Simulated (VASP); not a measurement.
# Al4O (Cmmm) in VASP: a series of runs

Al4O is run at these levels: PBE; tasks: single point.

Program: VASP 6.6.1. These are calculated values, not measurements. Logs are shortened: lines on timing, memory, paths and dates and some standing lists are left out, and cuts for length are marked.

## (1) The cell of the first run

Symmetry: Cmmm, No. 65, orthorhombic system. The conventional cell has a = 2.685 Å, b = 5.127 Å, c = 11.470 Å, α = 90.00°, β = 90.00°, γ = 90.00°. Al (site symmetry mm2) has 8 Al at 2.69 to 2.89 Å within 3.5 Å. Al (site symmetry mm2) has 2 O at 2.00 Å and 2 Al at 2.69 Å within 2.7 Å. O (site symmetry mmm) has 4 Al at 2.00 Å and 2 O at 2.69 Å within 2.7 Å.

## (2) Single point, PBE

File INCAR:

```
PREC = Accurate
ENCUT = 520
EDIFF = 1E-7
ISMEAR = 0
SIGMA = 0.2
LREAL = F
LASPH = T
NELM = 80
ALGO = Normal
ISIF = 2
LWAVE = F
LCHARG = F
GGA = PE
NBANDS = 29
```

File KPOINTS:

```
regular mesh
0
Gamma
  8 6 2
```

File POSCAR:

```
Al4O
1.0
   -1.3426229903     -2.5636457931      0.0000000000
   -4.0278689709      2.5636457931      0.0000000000
    0.0000000000      0.0000000000    -11.4696092974
Al O
8 2
Direct
    0.5000000000      0.5000000000      0.6231562752
    1.0000000000      0.0000000000      0.6231562752
    0.0000000000      1.0000000000      0.3768437248
    0.5000000000      0.5000000000      0.3768437248
    0.0000000000      1.0000000000      0.1287935275
    0.5000000000      0.5000000000      0.1287935275
    0.5000000000      0.5000000000      0.8712064725
    1.0000000000      0.0000000000      0.8712064725
    0.7500000000      0.7500000000      1.0000000000
    0.2500000000      0.2500000000      1.0000000000
```

Potentials or basis: VASP PAW PBE potentials, release 64 (Al, O).

The run is started by

```sh
$ cat potpaw_PBE.64/Al/POTCAR potpaw_PBE.64/O/POTCAR > POTCAR
$ mpirun -np 1 vasp_std > vasp.out
```

OUTCAR:

```text
PREC = Accurate
   ENCUT = 520
   EDIFF = 1E-7
   ISMEAR = 0
   LREAL = F
   LASPH = T
   NELM = 80
   ISIF = 2
   GGA = PE

 ion  position               nearest neighbor table
   1  0.500  0.500  0.623-   2 2.69   2 2.69   4 2.83   7 2.85   2 2.89   2 2.89
   2  0.000  0.000  0.623-   1 2.69   1 2.69   3 2.83   8 2.85   1 2.89   1 2.89
   3  0.000  0.000  0.377-   4 2.69   4 2.69   2 2.83   5 2.85   4 2.89   4 2.89
   4  0.500  0.500  0.377-   3 2.69   3 2.69   1 2.83   6 2.85   3 2.89   3 2.89
   5  0.000  0.000  0.129-   9 2.00  10 2.00   6 2.69   6 2.69   3 2.85   6 2.89   6 2.89   8 2.95

   6  0.500  0.500  0.129-   9 2.00  10 2.00   5 2.69   5 2.69   4 2.85   5 2.89   5 2.89   7 2.95

   7  0.500  0.500  0.871-   9 2.00  10 2.00   8 2.69   8 2.69   1 2.85   8 2.89   8 2.89   6 2.95

   8  0.000  0.000  0.871-   9 2.00  10 2.00   7 2.69   7 2.69   2 2.85   7 2.89   7 2.89   5 2.95

   9  0.750  0.750  0.000-   5 2.00   6 2.00   7 2.00   8 2.00
  10  0.250  0.250  0.000-   5 2.00   6 2.00   7 2.00   8 2.00

  LATTYP: Found a simple monoclinic cell.
 ALAT       =     2.8939447553
 B/A-ratio  =     3.9633131477
 C/A-ratio  =     1.6498298843
 COS(beta)  =    -0.0842697042

  Lattice vectors:

 A1 = (  -1.3426229903,  -2.5636457931,   0.0000000000)
 A2 = (   0.0000000000,   0.0000000000,  11.4696092974)
 A3 = (  -4.0278689709,   2.5636457931,   0.0000000000)

Analysis of symmetry for initial positions (statically):
=====================================================================
 Subroutine PRICEL returns following result:

  LATTYP: Found a base centered orthorhombic cell.
 ALAT       =     2.6852459806
 B/A-ratio  =     1.9094308764
 C/A-ratio  =     4.2713439961

  Lattice vectors:

 A1 = (  -1.3426229903,  -2.5636457931,   0.0000000000)
 A2 = (  -1.3426229903,   2.5636457931,   0.0000000000)
 A3 = (   0.0000000000,   0.0000000000, -11.4696092974)

   2 primitive cells build up your supercell.

 Routine SETGRP: Setting up the symmetry group for a
 simple monoclinic supercell.

 Subroutine GETGRP returns: Found  4 space group operations
 (whereof  4 operations were pure point group operations)
 out of a pool of  4 trial point group operations.

The static configuration has the point symmetry C_2h.

Analysis of symmetry for dynamics (positions and initial velocities):
=====================================================================
 Subroutine PRICEL returns following result:

  LATTYP: Found a base centered orthorhombic cell.
 ALAT       =     2.6852459806
 B/A-ratio  =     1.9094308764
 C/A-ratio  =     4.2713439961

  Lattice vectors:

 A1 = (  -1.3426229903,  -2.5636457931,   0.0000000000)
 A2 = (  -1.3426229903,   2.5636457931,   0.0000000000)
 A3 = (   0.0000000000,   0.0000000000, -11.4696092974)

   2 primitive cells build up your supercell.

 Routine SETGRP: Setting up the symmetry group for a
 simple monoclinic supercell.

 Subroutine GETGRP returns: Found  4 space group operations
 (whereof  4 operations were pure point group operations)
 out of a pool of  4 trial point group operations.

The dynamic configuration has the point symmetry C_2h.

 Subroutine INISYM returns: Found  4 space group operations
 (whereof  4 operations are pure point group operations),
 and found     2 'primitive' translations

----------------------------------------------------------------------------------------

                                     Primitive cell

  volume of cell :      78.9570

  direct lattice vectors                    reciprocal lattice vectors
    -1.342622990 -2.563645793  0.000000000    -0.372405361 -0.195034744  0.000000000
    -1.342622990  2.563645793  0.000000000    -0.372405361  0.195034744  0.000000000
     0.000000000  0.000000000-11.469609297     0.000000000  0.000000000 -0.087186928

  length of vectors
     2.893944755  2.893944755 11.469609297     0.420385899  0.420385899  0.087186928

  position of ions in fractional coordinates (direct lattice)
     0.000000000  0.000000000  0.623156275
     0.000000000  0.000000000  0.376843725
     0.000000000  0.000000000  0.128793528
     0.000000000  0.000000000  0.871206472
     0.500000000  0.500000000  0.000000000

  ion indices of the primitive-cell ions
   primitive index   ion index
                 1           1
                 2           4
                 3           6
                 4           7
                 5           9

----------------------------------------------------------------------------------------

 KPOINTS: regular mesh

Automatic generation of k-mesh.
 Grid dimensions read from file:
 generate k-points for:    8    6    2

 Generating k-lattice:

  Cartesian coordinates                     Fractional coordinates (reciprocal lattice)
    -0.023275335 -0.036569014  0.000000000     0.125000000  0.000000000  0.000000000
    -0.031033780  0.016252895  0.000000000     0.000000000  0.166666667  0.000000000
[... 89 lines left out ...]

  energy without entropy =      -44.77940528  energy(sigma->0) =      -44.80935492

 E-fermi :   6.9323     XC(G=0):  -9.9843

 val. band max:        6.9256573775   @ k =   0.2500   0.1667   0.5000
 cond. band min:       6.9603140140   @ k =   0.2500   0.0000   0.5000
 fundamental gap:      0.0346566365
 Fermi energy:         6.9323284139

 k-point     1 :       0.0000    0.0000    0.0000
  band No.  band energies     occupation
      1     -14.4900      2.00000
      2     -13.1116      2.00000
      3      -3.4718      2.00000
      4      -2.6229      2.00000
      5      -2.3064      2.00000
      6      -0.8171      2.00000
[... 21 lines left out ...]
     28      13.9579      0.00000
     29      13.9734      0.00000

 k-point     2 :       0.1250    0.0000    0.0000
  band No.  band energies     occupation
      1     -14.3858      2.00000
      2     -13.0952      2.00000
      3      -3.2528      2.00000
      4      -2.3508      2.00000
      5      -2.1357      2.00000
      6      -0.5687      2.00000
[... 21 lines left out ...]
     28      12.7823      0.00000
     29      13.1088      0.00000

 k-point     3 :       0.2500    0.0000    0.0000
  band No.  band energies     occupation
      1     -14.1014      2.00000
      2     -13.0794      2.00000
      3      -2.6293      2.00000
      4      -1.6619      2.00000
      5      -1.5465      2.00000
      6      -0.3459      2.00000
[... 21 lines left out ...]
     28      12.1661      0.00000
     29      12.3155      0.00000

 k-point     4 :       0.3750    0.0000    0.0000
  band No.  band energies     occupation
      1     -13.7205      2.00000
      2     -13.1466      2.00000
      3      -1.7286      2.00000
      4      -1.0738      2.00000
      5      -0.4949      2.00000
      6      -0.3699      2.00000
[... 21 lines left out ...]
     28      10.9529      0.00000
     29      11.1367      0.00000

 k-point     5 :       0.5000    0.0000    0.0000
  band No.  band energies     occupation
      1     -13.3665      2.00000
      2     -13.3665      2.00000
      3      -0.8461      2.00000
      4      -0.8461      2.00000
      5      -0.7471      2.00000
      6      -0.7471      2.00000
[... 21 lines left out ...]
     28       9.8564      0.00000
     29      10.4085      0.00000
[... 510 lines left out ...]
     28      12.4409      0.00000
     29      12.6009      0.00000

 k-point    22 :       0.0000    0.5000    0.0000
  band No.  band energies     occupation
      1     -13.8672      2.00000
      2     -13.8672      2.00000
      3      -2.2605      2.00000
      4      -2.2605      2.00000
      5      -1.0913      2.00000
      6      -1.0913      2.00000
[... 21 lines left out ...]
     28      13.2033      0.00000
     29      14.1257      0.00000

 k-point    23 :       0.1250    0.5000    0.0000
  band No.  band energies     occupation
      1     -13.8766      2.00000
      2     -13.7156      2.00000
      3      -2.1570      2.00000
      4      -2.0035      2.00000
      5      -1.0562      2.00000
      6      -0.9239      2.00000
[... 21 lines left out ...]
     28      12.7746      0.00000
     29      12.8746      0.00000

 k-point    24 :       0.2500    0.5000    0.0000
  band No.  band energies     occupation
      1     -13.7710      2.00000
      2     -13.4628      2.00000
      3      -1.7322      2.00000
      4      -1.5409      2.00000
      5      -1.4568      2.00000
      6      -0.4971      2.00000
[... 21 lines left out ...]
     28      12.3844      0.00000
     29      12.4059      0.00000

 [... further k-points ...]
[... 5 lines left out ...]
  --------------------------------------------------------------------------------------
  -------------------------------------------------------------------------------------
  Total        0.4836853     -0.2422977     -0.2697031     -1.1893223      0.0000000      0.0000000
  in kB        4.9074151     -2.4583245     -2.7363764    -12.0667257      0.0000000      0.0000000
  external PRESSURE =      -0.0957619 kB  Pullay stress =       0.0000000 kB

 VOLUME and BASIS-vectors are now :
 -----------------------------------------------------------------------------
  energy-cutoff  :      520.00
  volume of cell :      157.91
      direct lattice vectors                 reciprocal lattice vectors
    -1.342622990 -2.563645793  0.000000000    -0.186202681 -0.292552115  0.000000000
    -4.027868971  2.563645793  0.000000000    -0.186202681  0.097517372  0.000000000
     0.000000000  0.000000000-11.469609297     0.000000000  0.000000000 -0.087186928

 POSITION                                       TOTAL-FORCE (eV/Angst)
 -----------------------------------------------------------------------------------
     -2.68525      0.00000     -7.14736         0.000000     -0.000000      0.078709
      0.00000      0.00000     -7.14736         0.000000     -0.000000      0.078709
      0.00000      0.00000     -4.32225         0.000000     -0.000000     -0.078709
     -2.68525      0.00000     -4.32225         0.000000     -0.000000     -0.078709
      0.00000      0.00000     -1.47721        -0.000000      0.000000      0.017606
     -2.68525      0.00000     -1.47721        -0.000000      0.000000      0.017606
     -2.68525      0.00000     -9.99240         0.000000     -0.000000     -0.017606
      0.00000      0.00000     -9.99240        -0.000000      0.000000     -0.017606
     -4.02787      0.00000      0.00000         0.000000     -0.000000      0.000000
     -1.34262      0.00000      0.00000         0.000000     -0.000000      0.000000
 -----------------------------------------------------------------------------------
    total drift:                               -0.000000      0.000000      0.000000

  FREE ENERGIE OF THE ION-ELECTRON SYSTEM (eV)
  ---------------------------------------------------
  free  energy   TOTEN  =       -44.8393045535 eV

  energy  without entropy=      -44.7794052814  energy(sigma->0) =      -44.80935492
```

It took 2.9 min on 1 thread of AMD EPYC 9R14 (Zen 4), shared host; peak memory 0.34 GiB.

Results:

| Property | Result |
| --- | --- |
| Free energy | -44.8393 eV |
| Pressure | 0.0 GPa |
| Largest force | 0.079 eV/Å |
| Band gap on the k mesh | zero (bands 18 and 19 overlap by 2.34 eV) |

Forces in eV/Å, atoms in the order of the input:
```
Al   0.000  0.000  0.079
Al   0.000  0.000  0.079
Al   0.000  0.000 -0.079
Al   0.000  0.000 -0.079
Al   0.000  0.000  0.018
Al   0.000  0.000  0.018
Al   0.000  0.000 -0.018
Al   0.000  0.000 -0.018
O    0.000  0.000  0.000
O    0.000  0.000  0.000
```

## (3) Single point, PBE

File INCAR:

```
SYSTEM = Al4O
ALGO     = Normal         ! electronic algorithm
EDIFF    = 1E-7           ! SCF threshold, eV
ENCUT    = 520            ! plane-wave cutoff, eV
GGA      = PE             ! functional
ISIF     = 2              ! what is computed and relaxed
ISMEAR   = 0              ! smearing method
LASPH    = .TRUE.         ! aspherical terms in the spheres
LCHARG   = .FALSE.        ! write CHGCAR
LREAL    = .FALSE.        ! projectors in reciprocal space
LWAVE    = .FALSE.        ! write WAVECAR
NBANDS   = 17             ! bands
NELM     = 100            ! most SCF steps
PREC     = Accurate       ! precision mode
SIGMA    = 0.1            ! smearing width, eV
```

File KPOINTS:

```
k-points
0
G
  16 16 4
  0 0 0
```

File POSCAR:

```
Al4O
1.0
    1.3426229903     -2.5636457931      0.0000000000
    1.3426229903      2.5636457931      0.0000000000
    0.0000000000      0.0000000000     11.4696092974
Al O
4 1
Direct
    0.0000000000      0.0000000000      0.3768437248
    0.0000000000      0.0000000000      0.6231562752
    0.0000000000      0.0000000000      0.8712064725
    0.0000000000      0.0000000000      0.1287935275
    0.5000000000      0.5000000000      0.0000000000
```

Potentials or basis: VASP PAW PBE potentials, release 64 (Al, O).

The run is started by

```sh
$ cat potpaw_PBE.64/Al/POTCAR potpaw_PBE.64/O/POTCAR > POTCAR
$ mpirun -np 1 vasp_std > vasp.out
```

Wall time 3.7 min (1 thread of AMD EPYC 9R14 (Zen 4), shared host); peak memory 0.35 GiB.

The run converged. Its results:

```yaml
Free_energy: -22.4107 eV
Pressure: -0.1 GPa
Largest_force: 0.005 eV/Å
Band_gap_on_the_k_mesh: zero (bands 9 and 10 overlap by 2.66 eV)
```

Forces in eV/Å, atoms in the order of the input:
```
Al   0.000  0.000  0.001
Al   0.000  0.000 -0.001
Al   0.000  0.000  0.005
Al   0.000  0.000 -0.005
O    0.000  0.000  0.000
```

Levels at points of the mesh, in eV from the Fermi level:
| k point | band 7 | band 8 | band 9 | band 10 | band 11 | band 12 |
| --- | --- | --- | --- | --- | --- | --- |
| (0.00, 0.00, 0.00) | -3.52 | -3.52 | -2.29 | 2.32 | 2.98 | 7.31 |
| (0.50, 0.00, 0.00) | -2.43 | -2.08 | -1.18 | -0.42 | 0.53 | 1.02 |
| (0.50, 0.50, 0.00) | -3.35 | -2.92 | -1.81 | -1.45 | -0.82 | 1.22 |
| (0.00, 0.00, 0.50) | -4.35 | -3.52 | -0.74 | 0.51 | 5.00 | 5.43 |
| (0.50, 0.00, 0.50) | -2.48 | -1.96 | -1.25 | -0.41 | 0.29 | 1.66 |
| (0.50, 0.50, 0.50) | -3.34 | -2.66 | -2.45 | -1.01 | -0.11 | 0.14 |

## (4) Single point, PBE, collinear spin, ferromagnetic start

File INCAR:

```
PREC = Accurate
ENCUT = 520
EDIFF = 1E-6
ISMEAR = 0
SIGMA = 0.1
LREAL = False
LASPH = True
NELM = 150
ALGO = Normal
ISIF = 2
LWAVE = False
LCHARG = True
ISPIN = 2
MAGMOM = 0 0 0 0 1
LORBIT = 11
GGA = PE
LELF = True
LVHAR = True
NBANDS = 21
```

File KPOINTS:

```
regular mesh
0
Gamma
  4 4 4
```

File POSCAR:

```
Al4O
1.0
    2.7682536200     -4.8435029700      0.0000000000
    2.7682536200      4.8435029700      0.0000000000
    0.0000000000      0.0000000000      5.6742781600
Al O
4 1
Direct
    0.0000000000      0.0000000000      0.3040317200
    0.0000000000      0.0000000000      0.6959682800
    0.0000000000      0.0000000000      0.9131355200
    0.0000000000      0.0000000000      0.0868644800
    0.5000000000      0.5000000000      0.0000000000
```

The run is started by

```sh
$ cat potpaw_PBE.64/Al/POTCAR potpaw_PBE.64/O/POTCAR > POTCAR
$ mpirun -np 1 vasp_std > vasp.out
```

It took 4 min on 1 thread of AMD EPYC 9R14 (Zen 4), shared host; peak memory 0.33 GiB.

It converged, with:

| Property | Result |
| --- | --- |
| Free energy | 77.3376 eV |
| Pressure | 87.8 GPa |
| Largest force | 59.076 eV/Å |
| Net moment | 1.49 μB per cell |
| Site moments | Al +0.03, +0.05 (each value once); O +1.06 μB |
| Valence electrons inside the program's atomic spheres | Al 1.31, 2.06 (each value once); O 4.65 |

Forces in eV/Å, atoms in the order of the input:
```
Al    0.000   0.000  59.076
Al    0.000   0.000 -59.076
Al    0.000   0.000 -33.276
Al    0.000   0.000  33.276
O     0.000   0.000   0.000
```

Stress tensor (GPa, compression positive):
```
 -3.87   0.00   0.00
  0.00  -0.20   0.00
  0.00   0.00 267.53
```

Levels at points of the mesh, in eV from the Fermi level:
Spin up:
| k point | band 6 | band 7 | band 8 | band 9 | band 10 | band 11 | band 12 | band 13 | band 14 | band 15 |
| --- | --- | --- | --- | --- | --- | --- | --- | --- | --- | --- |
| (0.00, 0.00, 0.00) | -3.22 | -1.94 | -1.03 | -0.75 | 0.55 | 0.66 | 2.55 | 2.80 | 4.07 | 4.14 |
| (0.50, 0.00, 0.00) | -2.90 | -2.54 | -2.29 | -1.24 | 0.45 | 1.05 | 1.99 | 2.43 | 4.12 | 5.45 |
| (0.50, 0.50, 0.00) | -3.54 | -1.96 | -0.96 | -0.79 | 0.32 | 0.61 | 1.96 | 2.68 | 4.42 | 4.81 |
| (0.00, 0.00, 0.50) | -2.30 | -1.01 | -0.52 | -0.50 | -0.40 | 0.51 | 2.51 | 4.46 | 4.80 | 5.31 |
| (0.50, 0.00, 0.50) | -2.68 | -2.65 | -1.23 | -0.70 | -0.05 | 0.41 | 2.69 | 4.76 | 5.11 | 5.19 |
| (0.50, 0.50, 0.50) | -2.31 | -0.94 | -0.93 | -0.52 | -0.49 | 0.54 | 2.60 | 5.07 | 5.08 | 5.11 |
Spin down:
```csv
k point,band 6,band 7,band 8,band 9,band 10,band 11
"(0.00, 0.00, 0.00)",-3.02,-0.19,0.08,0.55,0.81,1.28
"(0.50, 0.00, 0.00)",-2.90,-0.96,-0.44,0.27,0.72,1.57
"(0.50, 0.50, 0.00)",-3.34,-0.12,0.06,0.50,0.58,1.23
"(0.00, 0.00, 0.50)",-0.48,-0.47,-0.28,-0.17,0.85,1.75
"(0.50, 0.00, 0.50)",-1.56,-0.45,-0.43,0.08,0.46,0.90
"(0.50, 0.50, 0.50)",-0.72,-0.57,-0.46,-0.10,0.85,1.74
```

Caveat: atoms lie so close that the PAW spheres overlap strongly, which falsifies energies and pressures; the stress differs along the axes, from -4 to 268 GPa; forces of over 1 eV/Å act on the atoms, so gaps and moduli don't describe the material at rest.

## (5) Overview

| spin | cell | k mesh | smearing | gap on the mesh (eV) | pressure (GPa) | largest force (eV/Å) |
| --- | --- | --- | --- | --- | --- | --- |
| off | a = 2.894, b = 4.775, c = 11.470 Å, angles 90.0, 90.0, 94.8°, 10 atoms, atomic positions A | 8 × 6 × 2 | gaussian 0.2 eV | none | 0.0 | 0.08 |
| off | a = 2.894, b = 2.894, c = 11.470 Å, angles 90.0, 90.0, 124.7°, 5 atoms, atomic positions B | 16 × 16 × 4 | gaussian 0.1 eV | none | -0.1 | 0.01 |
| collinear, ferromagnetic start | a = 5.579, b = 5.579, c = 5.674 Å, angles 90.0, 90.0, 120.5°, 5 atoms, atomic positions C | 4 × 4 × 4 | gaussian 0.1 eV | none | 87.8 | 59.08 |

Alike in all rows: task single point; level PBE; potentials or basis VASP PAW PBE potentials, release 64 (Al, O); cutoff (eV) 520.

Caveats: atoms lie so close that the PAW spheres overlap strongly, which falsifies energies and pressures (at least some runs); the stress differs along the axes, from -4 to 268 GPa (at least some runs); forces of over 1 eV/Å act on the atoms, so gaps and moduli don't describe the material at rest (at least some runs).

Total energies depend on the potentials used, so only differences within one code and one set of settings carry meaning.

The gap in the log of VASP goes by the Fermi energy; the results here count the filled bands.